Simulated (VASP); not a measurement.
Input of a VASP 6.6.1 run:

File INCAR:

```
ALGO = Normal
EDIFF = 1E-6
ENCUT = 600
GGA_COMPAT = False
ISIF = 2
ISMEAR = 0
LASPH = True
LCHARG = True
LELF = True
LREAL = False
LVHAR = True
LWAVE = False
NBANDS = 33
NELM = 120
PREC = Accurate
SIGMA = 0.05
```

KPOINTS

```
k-points
0
Gamma
  9 9 4
```

The input POSCAR:

```
ZnPb2N2
1.0
    3.6736464919      0.0000000000      0.0000000000
   -1.8368232460      3.1814711865      0.0000000000
    0.0000000000      0.0000000000      9.2671568129
Zn Pb N
1 2 2
Direct
    0.0000000000      0.0000000000      0.5000000000
    0.6666666667      0.3333333333      0.1869330000
    0.3333333333      0.6666666667      0.8130670000
    0.0000000000      0.0000000000      0.6983190000
    0.0000000000      0.0000000000      0.3016810000
```

Potentials or basis: VASP PAW LDA potentials, release 64 (Zn, Pb_d, N).

Run with:

```bash
$ cat potpaw_LDA.64/Zn/POTCAR potpaw_LDA.64/Pb_d/POTCAR potpaw_LDA.64/N/POTCAR > POTCAR
$ mpirun -np 1 vasp_std > vasp.out
```

Predict the largest force.

0.383 eV/Å.

Estimate the band gap on the k mesh.

0.67 eV (least direct gap 1.34 eV).

Predict the pressure.

-5.5 GPa.

Stress tensor (GPa, compression positive):
```
-4.90  0.00  0.00
 0.00 -4.90  0.00
 0.00  0.00 -6.68
```

Caveat: the cell stands under tension; spin-orbit coupling is left out, which moves the levels of the heavy elements. A k mesh can miss the band edges.

Time and hardware: the LDA single point behind this (5 atoms in its input) needed 4 min of wall time on one MPI rank of Intel Xeon (Emerald Rapids). The host was shared with other jobs.
